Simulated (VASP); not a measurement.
# F (Pm-3m) in VASP: single point with LDA

Aim: the single point of F with LDA.

Program: VASP 6.6.1. These are calculated values, not measurements. Logs are shortened: lines on timing, memory, paths and dates and some standing lists are left out, and cuts for length are marked.

## Step 1: The cell of the first run

Symmetry: Pm-3m, No. 221, cubic system. Conventional cell: a = 4.309 Å, b = 4.309 Å, c = 4.309 Å, α = 90.00°, β = 90.00°, γ = 90.00°. Within 4.0 Å of F (site symmetry 4/mmm) lie 8 F at 3.05 Å.

## Step 2: Single point, LDA

File INCAR:

```
SYSTEM = F
  PREC = Accurate
  ENCUT = 600
  EDIFF = 1E-6
  ISMEAR = 1
  SIGMA = 0.1
  LREAL = .False.
  LASPH = .True.
  NELM = 120
  ALGO = Normal
  ISIF = 2
  LWAVE = .False.
  LCHARG = .True.
  GGA = CA
  LELF = .True.
  LVHAR = .True.
  NBANDS = 18
  GGA_COMPAT = .False.
```

File KPOINTS:

```
regular mesh
0
Gamma
  6 6 6
  0 0 0
```

File POSCAR:

```
F
1.0
    4.3092560000      0.0000000000      0.0000000000
    0.0000000000      4.3092560000      0.0000000000
    0.0000000000      0.0000000000      4.3092560000
F
3
Direct
    0.0000000000      0.5000000000      0.0000000000
    0.0000000000      0.0000000000      0.5000000000
    0.5000000000      0.0000000000      0.0000000000
```

Potentials or basis: VASP PAW LDA potentials, release 64 (F).

Run with:

```bash
cat potpaw_LDA.64/F/POTCAR > POTCAR
mpirun -np 1 vasp_std > vasp.out
```

OUTCAR:

```text
SYSTEM = F
   PREC = Accurate
   ENCUT = 600
   EDIFF = 1E-6
   ISMEAR = 1
   LREAL = .False.
   LASPH = .True.
   NELM = 120
   ISIF = 2
   GGA = CA

 ion  position               nearest neighbor table
   1  0.000  0.500  0.000-
   2  0.000  0.000  0.500-
   3  0.500  0.000  0.000-

  LATTYP: Found a simple cubic cell.
 ALAT       =     4.3092560000

  Lattice vectors:

 A1 = (   4.3092560000,   0.0000000000,   0.0000000000)
 A2 = (   0.0000000000,   4.3092560000,   0.0000000000)
 A3 = (   0.0000000000,   0.0000000000,   4.3092560000)

Analysis of symmetry for initial positions (statically):
=====================================================================
 Subroutine PRICEL returns:
 Original cell was already a primitive cell.

 Routine SETGRP: Setting up the symmetry group for a
 simple cubic supercell.

 Subroutine GETGRP returns: Found 48 space group operations
 (whereof 48 operations were pure point group operations)
 out of a pool of 48 trial point group operations.

The static configuration has the point symmetry O_h .

Analysis of symmetry for dynamics (positions and initial velocities):
=====================================================================
 Subroutine PRICEL returns:
 Original cell was already a primitive cell.

 Routine SETGRP: Setting up the symmetry group for a
 simple cubic supercell.

 Subroutine GETGRP returns: Found 48 space group operations
 (whereof 48 operations were pure point group operations)
 out of a pool of 48 trial point group operations.

The dynamic configuration has the point symmetry O_h .

 Subroutine INISYM returns: Found 48 space group operations
 (whereof 48 operations are pure point group operations),
 and found     1 'primitive' translations

----------------------------------------------------------------------------------------

                                     Primitive cell

  volume of cell :      80.0215

  direct lattice vectors                    reciprocal lattice vectors
     4.309256000  0.000000000  0.000000000     0.232058620  0.000000000  0.000000000
     0.000000000  4.309256000  0.000000000     0.000000000  0.232058620  0.000000000
     0.000000000  0.000000000  4.309256000     0.000000000  0.000000000  0.232058620

  length of vectors
     4.309256000  4.309256000  4.309256000     0.232058620  0.232058620  0.232058620

  position of ions in fractional coordinates (direct lattice)
     0.000000000  0.500000000  0.000000000
     0.000000000  0.000000000  0.500000000
     0.500000000  0.000000000  0.000000000

  ion indices of the primitive-cell ions
   primitive index   ion index
                 1           1
                 2           2
                 3           3

----------------------------------------------------------------------------------------

 KPOINTS: regular mesh

Automatic generation of k-mesh.
 Grid dimensions read from file:
 generate k-points for:    6    6    6

 Generating k-lattice:

  Cartesian coordinates                     Fractional coordinates (reciprocal lattice)
     0.038676437  0.000000000  0.000000000     0.166666667  0.000000000  0.000000000
     0.000000000  0.038676437  0.000000000     0.000000000  0.166666667  0.000000000
     0.000000000  0.000000000  0.038676437     0.000000000  0.000000000  0.166666667

  Length of vectors
     0.038676437  0.038676437  0.038676437

  Shift w.r.t. Gamma in fractional coordinates (k-lattice)
     0.000000000  0.000000000  0.000000000

 Subroutine IBZKPT returns following result:
 ===========================================

 Found     20 irreducible k-points:

 Following reciprocal coordinates:
            Coordinates               Weight
  0.000000  0.000000  0.000000      1.000000
  0.166667  0.000000  0.000000      6.000000
  0.333333  0.000000  0.000000      6.000000
  0.500000  0.000000  0.000000      3.000000
  0.166667  0.166667  0.000000     12.000000
  0.333333  0.166667  0.000000     24.000000
[... 12 lines left out ...]
  0.500000  0.500000  0.333333      6.000000
  0.500000  0.500000  0.500000      1.000000
   k-points           NKPTS =     20   k-points in BZ     NKDIM =     20   number of bands    NBANDS=     18
   number of dos      NEDOS =    301   number of ions     NIONS =      3
   total plane-waves  NPLWV =  46656
   dimension x,y,z NGX =    36 NGY =   36 NGZ =   36
   dimension x,y,z NGXF=    72 NGYF=   72 NGZF=   72
   ions per type =               3
   NGX,Y,Z   is equivalent  to a cutoff of  13.89, 13.89, 13.89 a.u.
   NGXF,Y,Z  is equivalent  to a cutoff of  27.78, 27.78, 27.78 a.u.
 SYSTEM =  F
   PREC   = accura    normal or accurate (medium, high low for compatibility)
   ISTART =      0    job   : 0-new  1-cont  2-samecut
   ICHARG =      2    charge: 1-file 2-atom 10-const
   ISPIN  =      1    spin polarized calculation?
   LNONCOLLINEAR =      F non collinear calculations
   LSORBIT =      F    spin-orbit coupling
   LASPH  =      T    aspherical Exc in radial PAW
   ENCUT  =  600.0 eV  44.10 Ry    6.64 a.u.   8.61  8.61  8.61*2*pi/ulx,y,z
   NELM   =    120;   NELMIN=  2; NELMDL= -5     # of ELM steps
   EDIFF  = 0.1E-05   stopping-criterion for ELM
   LREAL  =      F    real-space projection
   EDIFFG = 0.1E-04   stopping-criterion for IOM
   NSW    =      0    number of steps for IOM
   IBRION =     -1    ionic relax: 0-MD 1-quasi-New 2-CG
   NFREE  =      0    steps in history (QN), initial steepest desc. (CG)
   ISIF   =      2    stress and relaxation
   ISYM   =      2    0-nonsym 1-usesym 2-fastsym
   POTIM  = 0.5000    time-step for ionic-motion
   TEBEG  =    0.0;   TEEND  =   0.0 temperature during run
   PSTRESS=    0.0 pullay stress
   NELECT =      21.0000    total number of electrons
   NUPDOWN=      -1.0000    fix difference up-down
   EMIN   =  10.00;   EMAX   =-10.00  energy-range for DOS
   EFERMI =   0.00;   METHOD = LEGACY
   ISMEAR =     1;   SIGMA  =   0.10  broadening in eV -4-tet -1-fermi 0-gaus
   EFERMI_NEDOS =   21; number of points for ismear=-14 and -15
   IALGO  =     38    algorithm
   IMIX   =      4    mixing-type and parameters
     AMIX     =   0.40;   BMIX     =  1.00
     AMIX_MAG =   1.60;   BMIX_MAG =  1.00
  volume/ion in A,a.u.               =      26.67       180.00
  Fermi-wavevector in a.u.,A,eV,Ry     =   1.048123  1.980665 14.946844  1.098562
  Thomas-Fermi vector in A             =   2.183032
   LORBIT       =      0    0 simple, 1 ext, 2 COOP (PROOUT), +10 PAW based schemes
   GGA     = CA    functional components
   LHFCALC =     F    Hartree Fock is set to
   AEXX    =    0.0000 exact exchange contribution
   IVDW    =     0    specifies the selected vdW correction
   LEPSILON=     F    determine dielectric tensor
   LRPA    =     F    only Hartree local field effects (RPA)
 non-spin polarized calculation
 Methfessel and Paxton  Order N= 1 SIGMA  =   0.10
  energy-cutoff  :      600.00
  volume of cell :       80.02
 maximum number of plane-waves:      2721
 NGX is ok and might be reduce to    36

 number of electron      20.9999984 magnetization

 Free energy of the ion-electron system (eV)
  ---------------------------------------------------
  ext. energy  EPLUGINS =         0.00000000
  ---------------------------------------------------
  free energy    TOTEN  =        -1.34463533 eV

  energy without entropy =       -1.31301984  energy(sigma->0) =       -1.33409683

 E-fermi :  -8.8075     XC(G=0):  -6.4381

 val. band max:       -8.8158838699   @ k =   0.5000   0.0000   0.0000
 cond. band min:      -8.8033968306   @ k =   0.5000   0.3333   0.0000
 fundamental gap:      0.0124870393
 Fermi energy:        -8.8074668906

 k-point     1 :       0.0000    0.0000    0.0000
  band No.  band energies     occupation
      1     -27.6559      2.00000
      2     -27.3842      2.00000
      3     -27.3842      2.00000
      4      -9.6189      2.00000
      5      -9.6189      2.00000
      6      -9.6189      2.00000
[... 10 lines left out ...]
     17       8.8389      0.00000
     18       8.8389      0.00000

 k-point     2 :       0.1667    0.0000    0.0000
  band No.  band energies     occupation
      1     -27.6397      2.00000
      2     -27.4000      2.00000
      3     -27.3836      2.00000
      4      -9.5835      2.00000
      5      -9.5835      2.00000
      6      -9.5806      2.00000
[... 10 lines left out ...]
     17       8.9277      0.00000
     18       8.9277      0.00000

 k-point     3 :       0.3333    0.0000    0.0000
  band No.  band energies     occupation
      1     -27.5980      2.00000
      2     -27.4411      2.00000
      3     -27.3827      2.00000
      4      -9.4979      2.00000
      5      -9.4979      2.00000
      6      -9.4642      2.00000
[... 10 lines left out ...]
     17       9.1811      0.00000
     18       9.1811      0.00000

 k-point     4 :       0.5000    0.0000    0.0000
  band No.  band energies     occupation
      1     -27.5645      2.00000
      2     -27.4742      2.00000
      3     -27.3823      2.00000
      4      -9.4405      2.00000
      5      -9.4405      2.00000
      6      -9.2955      2.00000
[... 291 lines left out ...]
      4      -9.9107      2.00000
      5      -9.5251      2.00000
      6      -9.4871      2.00000
[... 10 lines left out ...]
     17       7.0892      0.00000
     18       8.1219      0.00000

 k-point    19 :       0.5000    0.5000    0.3333
  band No.  band energies     occupation
      1     -27.4699      2.00000
      2     -27.4697      2.00000
      3     -27.4697      2.00000
      4      -9.9719      2.00000
      5      -9.5661      2.00000
      6      -9.5018      2.00000
[... 10 lines left out ...]
     17       7.3987      0.00000
     18       8.5674      0.00000

 k-point    20 :       0.5000    0.5000    0.5000
  band No.  band energies     occupation
      1     -27.4691      2.00000
      2     -27.4691      2.00000
      3     -27.4691      2.00000
      4     -10.0422      2.00000
      5      -9.5616      2.00000
      6      -9.5616      2.00000
[... 10 lines left out ...]
     17       7.0586      0.00000
     18       7.5774      0.00000

------------------------ aborting loop because EDIFF is reached ----------------------------------------

  FORCE on cell =-STRESS in cart. coord.  units (eV):
  Direction    XX          YY          ZZ          XY          YZ          ZX
  --------------------------------------------------------------------------------------
  -------------------------------------------------------------------------------------
  Total       -2.4971995     -2.4971995     -2.4971995      0.0000000     -0.0000000      0.0000000
  in kB      -49.9984949    -49.9984949    -49.9984949      0.0000000     -0.0000000      0.0000000
  external PRESSURE =     -49.9984949 kB  Pullay stress =       0.0000000 kB

 VOLUME and BASIS-vectors are now :
 -----------------------------------------------------------------------------
  energy-cutoff  :      600.00
  volume of cell :       80.02
      direct lattice vectors                 reciprocal lattice vectors
     4.309256000  0.000000000  0.000000000     0.232058620  0.000000000  0.000000000
     0.000000000  4.309256000  0.000000000     0.000000000  0.232058620  0.000000000
     0.000000000  0.000000000  4.309256000     0.000000000  0.000000000  0.232058620

 POSITION                                       TOTAL-FORCE (eV/Angst)
 -----------------------------------------------------------------------------------
      0.00000      2.15463      0.00000         0.000000      0.000000      0.000000
      0.00000      0.00000      2.15463         0.000000      0.000000      0.000000
      2.15463      0.00000      0.00000         0.000000      0.000000      0.000000
 -----------------------------------------------------------------------------------
    total drift:                                0.000000      0.000000     -0.000000

  FREE ENERGIE OF THE ION-ELECTRON SYSTEM (eV)
  ---------------------------------------------------
  free  energy   TOTEN  =        -1.3446353289 eV

  energy  without entropy=       -1.3130198362  energy(sigma->0) =       -1.33409683
```

Wall time 33 s (1 thread of Intel Xeon 8259CL, shared host); peak memory 0.17 GiB.

Results:

* Free energy: -1.3446 eV
* Pressure: -5.0 GPa
* Band gap on the k mesh: zero (an odd number of electrons rules out a gap without spin polarisation)

Levels at points of the mesh, in eV from the Fermi level:
| k point | band 7 | band 8 | band 9 | band 10 | band 11 | band 12 | band 13 | band 14 |
| --- | --- | --- | --- | --- | --- | --- | --- | --- |
| (0.00, 0.00, 0.00) | -0.17 | -0.17 | -0.17 | 0.06 | 0.06 | 0.06 | 9.64 | 15.59 |
| (0.50, 0.00, 0.00) | -0.44 | -0.29 | -0.29 | -0.22 | -0.01 | -0.01 | 11.72 | 12.13 |
| (0.50, 0.50, 0.00) | -0.35 | -0.35 | -0.28 | -0.28 | 0.02 | 0.10 | 13.19 | 13.94 |
| (0.50, 0.50, 0.50) | -0.75 | 0.02 | 0.02 | 0.10 | 0.10 | 0.10 | 13.99 | 15.51 |

Caveat: the cell stands under tension; the nearest neighbours stand farther apart than a usual bond; an odd number of electrons without spin polarisation forces a metal; a magnetic or distorted state may lie lower.
